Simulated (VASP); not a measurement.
Set up this calculation in VASP 6.6.1, as the native input.

```yaml
Task: single point
Functional: PBE
Potentials_or_basis: VASP PAW PBE potentials, release 64 (Cl)
Cutoff: 520 eV
k_mesh: 14 × 14 × 14
Occupations: fermi-dirac, width 0.08 eV
Spin: no spin polarisation
Dipole_correction: no
Further_INCAR_settings: ALGO = Normal; EDIFF = 1e-07; NBANDS = 14
```

The structure of Cl lies in POSCAR:

```
Cl
1.0
    0.0000000000      3.2889059722      3.2889059722
    3.2889059722      0.0000000000      3.2889059722
    3.2889059722      3.2889059722      0.0000000000
Cl
2
Direct
    0.0000000000      0.0000000000      0.0000000000
    0.2500000000      0.2500000000      0.2500000000
```

This cell differs from its parent crystal: volume scaled by 1.05.

These files were run (other wordings do the same):

INCAR

```
SYSTEM = Cl
PREC = Accurate
ENCUT = 520
EDIFF = 1E-7
ISMEAR = -1
SIGMA = 0.08
LREAL = .FALSE.
LASPH = .TRUE.
NELM = 100
ALGO = Normal
ISIF = 2
LWAVE = .FALSE.
LCHARG = .TRUE.
GGA = PE
LELF = .TRUE.
LVHAR = .TRUE.
NBANDS = 14
```

KPOINTS

```
regular mesh
0
G
  14 14 14
  0 0 0
```

Potentials or basis: VASP PAW PBE potentials, release 64 (Cl).

The run is started by

```sh
$ cat potpaw_PBE.64/Cl/POTCAR > POTCAR
$ mpirun -np 1 vasp_std > vasp.out
```

It gave:

```json
{
  "Pressure": "-0.8 GPa",
  "Band gap on the k mesh": "zero (band 7 reaches -1.45 eV, above the bottom of band 8 at -2.50 eV)"
}
```

It took 35 s on 1 thread of Intel(R) Xeon(R) 6975P-C (Granite Rapids), with other jobs on the host, peak memory 0.23 GiB.
